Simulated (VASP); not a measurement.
Write the native input for VASP 6.6.1 that does the following.

- Task: relaxation of cell and atoms
- Functional: PBEsol
- Potentials or basis: VASP PAW PBE potentials, release 64 (Se)
- Cutoff: 500 eV
- k mesh: 20 × 20 × 20
- Occupations: gaussian, width 0.1 eV
- Spin: no spin polarisation
- Target pressure: 1e-06 GPa
- Dipole correction: no
- Further INCAR settings: ALGO = Normal; EDIFF = 1e-07; IBRION = 2; EDIFFG = -0.004; NSW = 70; ISIF = 3

The structure of Se lies in POSCAR:

```
Se
1.0
   -1.5717138877      1.5717138877      1.5717138877
    1.5717138877     -1.5717138877      1.5717138877
    1.5717138877      1.5717138877     -1.5717138877
Se
1
Direct
    0.0000000000      0.0000000000      0.0000000000
```

This isn't the form of Se at room conditions, which is trigonal, of chains.

These files were run (other wordings do the same):

INCAR

```
SYSTEM = Se
  PREC = Accurate
  ENCUT = 500
  EDIFF = 1E-7
  ISMEAR = 0
  SIGMA = 0.1
  LREAL = .FALSE.
  LASPH = .TRUE.
  NELM = 120
  ALGO = Normal
  ISIF = 3
  LWAVE = .FALSE.
  LCHARG = .FALSE.
  GGA = PS
  IBRION = 2
  NSW = 70
  EDIFFG = -0.004
  PSTRESS = 9.999999999999999e-06
  GGA_COMPAT = .FALSE.
  NELMIN = 4
```

KPOINTS

```
regular mesh
0
G
  20 20 20
  0 0 0
```

Potentials or basis: VASP PAW PBE potentials, release 64 (Se).

Launch:

```sh
$ cat potpaw_PBE.64/Se/POTCAR > POTCAR
$ mpirun -np 1 vasp_std > vasp.out
```

Results of the run:

```yaml
Relaxed_volume: 19.29 Å³/atom
Relaxed_cell: a = 2.926 Å, b = 2.926 Å, c = 2.926 Å, α = 109.47°, β = 109.47°, γ = 109.47°
Space_group_after_relaxing_to_0.1_Å: Im-3m (No. 229)
Energy_change_on_relaxing_the_run_minimises_the_enthalpy: -295.2 meV/atom
Ionic_steps: 19
Pressure_after_relaxing: 0.0 GPa
Band_gap_on_the_k_mesh: zero (bands 3 and 4 overlap by 7.31 eV)
```

Caveat: the cell is relaxed towards a set pressure, so the run minimises the enthalpy, not the energy; the volume moved by over 15 % at a fixed basis, so the end points are rough; the PAW data sets were made with another functional, which shifts forces and pressure a little.

It took 2.6 min on 1 thread of Intel Xeon 8481C, on a shared host, peak memory 0.15 GiB.
